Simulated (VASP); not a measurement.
# CoBr4 (P-43m) in VASP: a series of runs, part 2 of 2

VASP 6.6.1. Earlier steps stand in the parts before.

### Step 4. Single point, PBE, collinear spin, ferromagnetic start

This run uses another cell than the first one, of 36.25 Å³/atom.

INCAR

```
ALGO = Normal ; EDIFF = 1E-6
ENCUT = 520 ; GGA = PE
ISIF = 2 ; ISMEAR = 0
ISPIN = 2 ; LASPH = T
LCHARG = F ; LMAXMIX = 4
LORBIT = 11 ; LREAL = F
LWAVE = F ; MAGMOM = 3 0 0 0 0
NBANDS = 30 ; NELM = 150
PREC = Accurate ; SIGMA = 0.1
```

KPOINTS

```
k-points
0
Gamma
  4 4 4
```

POSCAR

```
CoBr4
1.0
    5.6591333500      0.0000000000      0.0000000000
    0.0000000000      5.6591333500      0.0000000000
    0.0000000000      0.0000000000      5.6591333500
Co Br
1 4
Direct
    0.0000000000      0.0000000000      0.0000000000
    0.2437810800      0.7562189200      0.7562189200
    0.7562189200      0.2437810800      0.7562189200
    0.7562189200      0.7562189200      0.2437810800
    0.2437810800      0.2437810800      0.2437810800
```

On the command line:

```bash
> cat potpaw_PBE.64/Co/POTCAR potpaw_PBE.64/Br/POTCAR > POTCAR
> mpirun -np 1 vasp_std > vasp.out
```

It took 1.8 min on 1 thread of AMD EPYC 7R13 (Zen 3), shared host; peak memory 0.32 GiB.

The run converged. Its results:

```
Free energy                                           : -14.2000 eV
Pressure                                              : -2.4 GPa
Largest force                                         : 0.992 eV/Å
Band gap on the k mesh                                : zero (filled and empty bands overlap)
Net moment                                            : 4.97 μB per cell
Site moments                                          : Co +2.68; Br +0.41 μB
Valence electrons inside the program's atomic spheres : Co 7.72; Br 4.78
```

Forces on the atoms (eV/Å):
```
Co   0.000  0.000  0.000
Br  -0.573  0.573  0.573
Br   0.573 -0.573  0.573
Br   0.573  0.573 -0.573
Br  -0.573 -0.573 -0.573
```

Levels at points of the mesh, in eV from the Fermi level:
Spin up:
```csv
k point,band 18,band 19,band 20,band 21,band 22,band 23,band 24,band 25
"(0.00, 0.00, 0.00)",-1.01,-0.06,-0.06,-0.06,4.54,6.46,6.46,6.46
"(0.50, 0.00, 0.00)",-0.80,-0.80,-0.35,-0.35,6.19,6.74,7.86,7.86
"(0.50, 0.50, 0.00)",-0.52,-0.46,-0.46,-0.37,6.54,7.57,8.41,8.41
"(0.50, 0.50, 0.50)",-0.45,-0.45,-0.34,-0.34,5.30,7.34,7.34,7.34
```
Spin down:
| k point | band 12 | band 13 | band 14 | band 15 | band 16 | band 17 | band 18 | band 19 | band 20 | band 21 |
| --- | --- | --- | --- | --- | --- | --- | --- | --- | --- | --- |
| (0.00, 0.00, 0.00) | -0.71 | -0.71 | -0.54 | -0.54 | -0.54 | -0.05 | -0.05 | 1.11 | 1.11 | 1.11 |
| (0.50, 0.00, 0.00) | -1.13 | -0.93 | -0.93 | -0.31 | -0.31 | 0.13 | 0.15 | 0.63 | 0.91 | 0.91 |
| (0.50, 0.50, 0.00) | -1.40 | -1.31 | -0.62 | -0.62 | -0.03 | 0.21 | 0.63 | 0.64 | 0.88 | 0.88 |
| (0.50, 0.50, 0.50) | -1.29 | -1.29 | -0.07 | -0.07 | -0.07 | 0.66 | 0.66 | 0.96 | 0.96 | 0.96 |

Caveat: semilocal functionals often make such compounds metallic where correlation or magnetic order opens a gap, which also shifts bond lengths.

### Step 5. Single point, PBE, collinear spin, ferromagnetic start

This run uses another cell than the first one, of 37.88 Å³/atom.

INCAR

```
SYSTEM = CoBr4
  PREC = Accurate
  ENCUT = 520
  EDIFF = 1E-6
  ISMEAR = 0
  SIGMA = 0.1
  LREAL = .False.
  LASPH = .True.
  NELM = 150
  ALGO = Normal
  ISIF = 2
  LWAVE = .False.
  LCHARG = .False.
  ISPIN = 2
  MAGMOM = 3 0 0 0 0
  LORBIT = 11
  LMAXMIX = 4
  GGA = PE
  NBANDS = 30
```

KPOINTS

```
regular mesh
0
Gamma
  4 4 4
  0 0 0
```

POSCAR

```
CoBr4
1.0
    5.7426317402      0.0000000000      0.0000000000
    0.0000000000      5.7426317402      0.0000000000
    0.0000000000      0.0000000000      5.7426317402
Co Br
1 4
Direct
    0.0000000000      0.0000000000      0.0000000000
    0.2294796086      0.7705203914      0.7705203914
    0.7705203914      0.2294796086      0.7705203914
    0.7705203914      0.7705203914      0.2294796086
    0.2294796086      0.2294796086      0.2294796086
```

On the command line:

```bash
> cat potpaw_PBE.64/Co/POTCAR potpaw_PBE.64/Br/POTCAR > POTCAR
> mpirun -np 1 vasp_std > vasp.out
```

It took 2.2 min on 1 thread of AMD EPYC 7R13 (Zen 3), shared host; peak memory 0.41 GiB.

Results (log left out):

```yaml
Free_energy: -14.4542 eV
Pressure: 0.2 GPa
Largest_force: 0.025 eV/Å
Band_gap_on_the_k_mesh: 0.04 eV
Net_moment: 4.95 μB per cell
Site_moments: Co +2.67; Br +0.40 μB
Valence_electrons_inside_the_program's_atomic_spheres: Co 7.94; Br 4.81
```

Forces on the atoms (eV/Å):
```
Co   0.000  0.000  0.000
Br  -0.014  0.014  0.014
Br   0.014 -0.014  0.014
Br   0.014  0.014 -0.014
Br  -0.014 -0.014 -0.014
```

Levels at points of the mesh, in eV from the valence-band top:
Spin up:
```csv
k point,band 19,band 20,band 21,band 22,band 23,band 24
"(0.00, 0.00, 0.00)",0.00,0.00,0.00,4.91,6.71,6.71
"(0.50, 0.00, 0.00)",-0.71,-0.19,-0.19,6.70,6.76,8.04
"(0.50, 0.50, 0.00)",-0.46,-0.38,-0.38,7.40,7.45,8.47
"(0.50, 0.50, 0.50)",-0.34,-0.34,-0.34,5.94,7.36,7.36
```
Spin down:
```csv
k point,band 12,band 13,band 14,band 15,band 16,band 17,band 18,band 19,band 20,band 21
"(0.00, 0.00, 0.00)",-1.04,-1.04,-0.58,-0.58,-0.58,0.04,0.04,1.25,1.25,1.25
"(0.50, 0.00, 0.00)",-1.26,-1.26,-1.02,-0.36,-0.36,0.21,0.26,0.82,1.11,1.11
"(0.50, 0.50, 0.00)",-1.68,-1.63,-0.62,-0.62,-0.08,0.31,0.69,0.89,1.02,1.02
"(0.50, 0.50, 0.50)",-1.65,-1.65,-0.16,-0.16,-0.16,0.74,0.74,1.08,1.08,1.08
```

A k mesh can miss the band edges.

### Step 6. Single point, PBE, collinear spin, ferromagnetic start

INCAR

```
  ALGO = Normal
  EDIFF = 1E-7
  ENCUT = 520
  GGA = PE
  ISIF = 2
  ISMEAR = 0
  ISPIN = 2
  LASPH = True
  LCHARG = False
  LMAXMIX = 4
  LORBIT = 11
  LREAL = False
  LWAVE = False
  MAGMOM = 2.94 0.34 0.34 0.34 0.34
  NBANDS = 30
  NELM = 150
  PREC = Accurate
  SIGMA = 0.01
```

KPOINTS

```
k-points
0
Gamma
  6 6 6
```

POSCAR

```
CoBr4
1.0
    6.1091929653      0.0000000000      0.0000000000
    0.0000000000      6.1091929653      0.0000000000
    0.0000000000      0.0000000000      6.1091929653
Co Br
1 4
Direct
    0.0000000000      0.0000000000      0.0000000000
    0.2155398080      0.7844601920      0.7844601920
    0.7844601920      0.2155398080      0.7844601920
    0.7844601920      0.7844601920      0.2155398080
    0.2155398080      0.2155398080      0.2155398080
```

Potentials or basis: VASP PAW PBE potentials, release 64 (Co, Br).

On the command line:

```bash
> cat potpaw_PBE.64/Co/POTCAR potpaw_PBE.64/Br/POTCAR > POTCAR
> mpirun -np 1 vasp_std > vasp.out
```

OUTCAR:

```text
EDIFF = 1E-7
   ENCUT = 520
   GGA = PE
   ISIF = 2
   ISMEAR = 0
   ISPIN = 2
   LASPH = True
   LORBIT = 11
   LREAL = False
   NELM = 150
   PREC = Accurate

 ion  position               nearest neighbor table
   1  0.000  0.000  0.000-   2 2.28   3 2.28   4 2.28   5 2.28
   2  0.216  0.784  0.784-   1 2.28
   3  0.784  0.216  0.784-   1 2.28
   4  0.784  0.784  0.216-   1 2.28
   5  0.216  0.216  0.216-   1 2.28

  LATTYP: Found a simple cubic cell.
 ALAT       =     6.1091929653

  Lattice vectors:

 A1 = (   6.1091929653,   0.0000000000,   0.0000000000)
 A2 = (   0.0000000000,   6.1091929653,   0.0000000000)
 A3 = (   0.0000000000,   0.0000000000,   6.1091929653)

Analysis of symmetry for initial positions (statically):
[... 1522 lines left out ...]

  FORCE on cell =-STRESS in cart. coord.  units (eV):
  Direction    XX          YY          ZZ          XY          YZ          ZX
  --------------------------------------------------------------------------------------
  -------------------------------------------------------------------------------------
  Total       -0.0173952     -0.0173952     -0.0173952      0.0000000     -0.0000000      0.0000000
  in kB       -0.1222332     -0.1222332     -0.1222332      0.0000000     -0.0000000      0.0000000
  external PRESSURE =      -0.1222332 kB  Pullay stress =       0.0000000 kB

 VOLUME and BASIS-vectors are now :
 -----------------------------------------------------------------------------
  energy-cutoff  :      520.00
  volume of cell :      228.01
      direct lattice vectors                 reciprocal lattice vectors
     6.109192965  0.000000000  0.000000000     0.163687742  0.000000000  0.000000000
     0.000000000  6.109192965  0.000000000     0.000000000  0.163687742  0.000000000
     0.000000000  0.000000000  6.109192965     0.000000000  0.000000000  0.163687742

 POSITION                                       TOTAL-FORCE (eV/Angst)
 -----------------------------------------------------------------------------------
      0.00000      0.00000      0.00000         0.000000      0.000000      0.000000
      1.31677      4.79242      4.79242         0.000174     -0.000174     -0.000174
      4.79242      1.31677      4.79242        -0.000174      0.000174     -0.000174
      4.79242      4.79242      1.31677        -0.000174     -0.000174      0.000174
      1.31677      1.31677      1.31677         0.000174      0.000174      0.000174
 -----------------------------------------------------------------------------------
    total drift:                                0.000000      0.000000      0.000000

  FREE ENERGIE OF THE ION-ELECTRON SYSTEM (eV)
  ---------------------------------------------------
  free  energy   TOTEN  =       -14.4768913344 eV

  energy  without entropy=      -14.4768913344  energy(sigma->0) =      -14.47689133

 total charge

# of ion       s       p       d       tot
------------------------------------------
    1        0.430   0.491   7.017   7.938
    2        1.620   3.173   0.018   4.811
    3        1.620   3.173   0.018   4.811
    4        1.620   3.173   0.018   4.811
    5        1.620   3.173   0.018   4.811
--------------------------------------------------
tot          6.911  13.181   7.090  27.182

 magnetization (x)

# of ion       s       p       d       tot
------------------------------------------
    1        0.004   0.054   2.629   2.687
    2        0.015   0.383   0.000   0.399
    3        0.015   0.383   0.000   0.399
    4        0.015   0.383   0.000   0.399
    5        0.015   0.383   0.000   0.399
--------------------------------------------------
tot          0.065   1.587   2.631   4.284
```

Wall time 5.8 min (1 thread of AMD EPYC 7R13 (Zen 3), shared host); peak memory 0.48 GiB.

What came out:

```yaml
Free_energy: -14.4769 eV
Pressure: 0.0 GPa
Band_gap_on_the_k_mesh: 0.28 eV
Net_moment: 5.00 μB per cell
Site_moments: Co +2.69; Br +0.40 μB
Valence_electrons_inside_the_program's_atomic_spheres: Co 7.94; Br 4.81
```

A k mesh can miss the band edges.

### Step 7. The runs side by side

```tsv
task	cell	k mesh	cutoff (eV)	smearing	gap on the mesh (eV)	pressure (GPa)	moment (μB)	largest force (eV/Å)
single point	a = 6.109 Å, 5 atoms, atomic positions A	6 × 6 × 6	520	gaussian 0.01 eV	0.28	0.0	5.00	-
relaxation of cell and atoms	relaxed from a = 5.659 Å, 5 atoms, atomic positions B	4 × 4 × 4	600	gaussian 0.1 eV	0.26	0.0	5.00	-
single point	a = 5.659 Å, 5 atoms, atomic positions B	4 × 4 × 4	520	gaussian 0.1 eV	none	-2.4	4.97	0.99
single point	a = 5.743 Å, 5 atoms, atomic positions C	4 × 4 × 4	520	gaussian 0.1 eV	0.04	0.2	4.95	0.03
```

Alike in all rows: level PBE; potentials or basis VASP PAW PBE potentials, release 64 (Co, Br); spin collinear, ferromagnetic start.

Caveats: the volume moved by over 15 % at a fixed basis, so the end points are rough (at least some runs); semilocal functionals often make such compounds metallic where correlation or magnetic order opens a gap, which also shifts bond lengths (at least some runs).

Total energies depend on the potentials used, so only differences within one code and one set of settings carry meaning.
